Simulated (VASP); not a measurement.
Be3TeSe2:

```
Be Te Se
1.0
     3.55567    0.00000    0.00000
     0.00000    3.55567    0.00000
     0.00000    0.00000    7.73863
Be Te Se
3 1 2
Direct
  0.50000 0.00000 0.99831
  0.00000 0.50000 0.99831
  0.00000 0.00000 0.37926
  0.50000 0.50000 0.62362
  0.50000 0.50000 0.26656
  0.00000 0.00000 0.73394
```

The cell was generated, and may not be a known phase.

- Program: VASP 6.6.1
- Task: relaxation of cell and atoms
- Functional: PBE
- Potentials or basis: VASP PAW PBE potentials, release 64 (Be, Te, Se)
- Cutoff: 600 eV
- k mesh: 3 × 3 × 2
- Occupations: gaussian, width 0.15 eV
- Spin: no spin polarisation

At the start: pressure 9.7 GPa; volume 16.31 Å³/atom.

Task: How do energy, volume and symmetry change on relaxing?

Result: Over 25 steps the energy falls by 1185.2 meV/atom and the volume is 24.35 Å³/atom (+49.3 %); space group P4mm (No. 99, to 0.1 Å) before and after.

Step by step:
```tsv
step	energy change (eV)	largest force (eV/Å)	pressure (GPa)	volume (Å³)
1	0.0000	2.3504	9.70	97.84
2	-0.7554	2.3696	-1.98	112.46
3	-0.8027	2.4007	-4.60	118.22
4	-1.6292	3.0641	-5.09	118.00
5	-3.2288	1.7787	-2.00	116.61
6	-3.6414	1.2898	2.98	109.59
7	-3.6613	1.3521	4.91	107.82
8	-4.0175	1.3405	5.54	109.05
9	-4.3609	2.7039	6.63	110.83
10	-4.8244	2.6736	4.03	115.86
11	-5.6524	2.0008	-1.00	130.83
12	-5.7366	3.8878	-5.12	160.28
13	-5.9891	2.4497	-3.08	142.00
14	-6.6134	1.8093	-2.64	144.37
15	-6.7805	1.3365	-2.16	145.57
16	-6.8036	1.5113	-1.85	146.12
17	-6.9789	0.5714	0.56	141.70
18	-6.9926	0.4648	1.59	140.07
19	-7.0457	0.3885	0.60	142.92
20	-7.0561	0.3376	-0.07	145.02
21	-7.0734	0.2785	-0.26	145.73
22	-7.0926	0.3839	-0.72	147.51
23	-7.1055	0.2353	-0.11	146.36
24	-7.1085	0.1211	0.36	145.51
25	-7.1113	0.0678	0.24	146.12
```

Final structure:
```
Be Te Se
1.0
     3.62888    0.00000    0.00000
     0.00000    3.62888    0.00000
     0.00000    0.00000   11.09575
Be Te Se
3 1 2
Direct
  0.50000 0.00000 0.99982
  0.00000 0.50000 0.99982
  0.00000 0.00000 0.49880
  0.50000 0.50000 0.50197
  0.50000 0.50000 0.12064
  0.00000 0.00000 0.87895
```

Caveat: the k points lie up to 0.58 Å⁻¹ apart in the final cell; the volume moved by over 15 % at a fixed basis, so the end points are rough; this functional lacks dispersion, which binds layers or chains, so the pressure and a relaxed spacing across them are unreliable; the relaxation stopped at a loose force limit of 0.08 eV/Å, so its end isn't a converged minimum.

Run time: the PBE cell relaxation behind this (6 atoms in its input) needed 7.2 min of wall time on one MPI rank of Intel Xeon 8481C. Launch command: `mpirun -np 1 vasp_std > vasp.out`. The host was shared with other jobs, which can slow a run.
